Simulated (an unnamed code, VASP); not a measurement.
WBrCl3O in VASP and in the unnamed code

Contents of INCAR:

```
  ALGO = Normal
  EDIFF = 1E-6
  ENCUT = 520
  GGA = PE
  ISIF = 2
  ISMEAR = 0
  IVDW = 12
  LASPH = True
  LCHARG = False
  LREAL = False
  LWAVE = False
  NBANDS = 33
  NELM = 100
  PREC = Accurate
  SIGMA = 0.05
```

Contents of KPOINTS:

```
k-points
0
Gamma
  8 6 6
```

The input POSCAR:

```
WBrCl3O
1.0
    3.9064323425     -0.0017316811      0.0126510597
    1.9403212445      6.0798969100     -0.1281911936
    1.9698079037     -0.0672932138      6.1910776846
W Br Cl O
1 1 3 1
Direct
    0.0111066903      0.9976512350      0.9961851633
    0.8022580666      0.2028165489      0.3424451193
    0.0110845285      0.3213678268      0.8181104813
    0.1502149169      0.6751962318      0.1756905741
    0.3409464342      0.8049463517      0.6714419844
    0.5623883636      0.9980218059      0.9961276775
```

Input for the unnamed code:

```yaml
crystal:
  lattice:
    - [3.9064323425, -0.0017316811, 0.0126510597]
    - [1.9403212445, 6.07989691, -0.1281911936]
    - [1.9698079037, -0.0672932138, 6.1910776846]
  atoms:
    - { symbol: W, position: [0.0111066903, 0.997651235, 0.9961851633] }
    - { symbol: Br, position: [0.8022580666, 0.2028165489, 0.3424451193] }
    - { symbol: Cl, position: [0.0110845285, 0.3213678268, 0.8181104813] }
    - { symbol: Cl, position: [0.1502149169, 0.6751962318, 0.1756905741] }
    - { symbol: Cl, position: [0.3409464342, 0.8049463517, 0.6714419844] }
    - { symbol: O, position: [0.5623883636, 0.9980218059, 0.9961276775] }
basis:
  ecutwfc: 420
kpoints:
  mp_grid: { grid: [8, 6, 6] }
hamiltonian:
  xc: pbe
  dispersion: d3bj
scf:
  occupations: { method: gaussian, width: 0.05 }
output:
  forces: true
  stress: true
  eigenvalues: true
```

Alike in both runs: task single point; functional PBE; dispersion D3(BJ); k mesh 8 × 6 × 6; occupations gaussian, width 0.05 eV; no spin polarisation.

|  | VASP | unnamed code |
| --- | --- | --- |
| version | VASP 6.6.1 | unnamed code |
| potentials or method | VASP PAW PBE potentials, release 64 (W_sv, Br, Cl, O) | scalar-relativistic, plane waves, PAW |
| plane-wave cutoff (eV) | 520 | 420 |
| valence electrons in the cell | 48 | 48 |

|  | VASP | unnamed code | unnamed code less VASP |
| --- | --- | --- | --- |
| gap on the k mesh at the Fermi level (eV) | 1.58 | 1.58 | -0.003 |
| least direct gap on the mesh (eV) | 1.58 | 1.58 | -0.003 |
| pressure (GPa) | 0.2 | 0.0 | -0.21 |
| traceless stress, the component that is largest in VASP (GPa) | 0.52 | -0.01 | -0.526 |
| rms of the force components (eV/Å) | 0.132 | 0.001 | -0.1316 |

Atom by atom the forces differ by 0.132 eV/Å (rms over components). One of these differences is far larger than is usual between the two programs; its cause wasn't traced.

Neither program's run includes spin-orbit coupling.

Time and hardware:

|  | VASP | unnamed code |
| --- | --- | --- |
| wall time | not given | 14 s |
| run on | 1 core | 1 thread |
| processor | Intel Xeon 8259CL | AMD EPYC 9R45 (Zen 5) |
| launch command | `mpirun -np 1 vasp_std > vasp.out` | `dft run input.yaml --threads 1 --pin off --max-ram 2560MiB --backend cpu --events-out ev --progress --plain --runs-dir out` |

Each time is that of a single run on a host shared with other jobs, which can slow it. A run may also have computed things that aren't shown. The unnamed code was a development build.
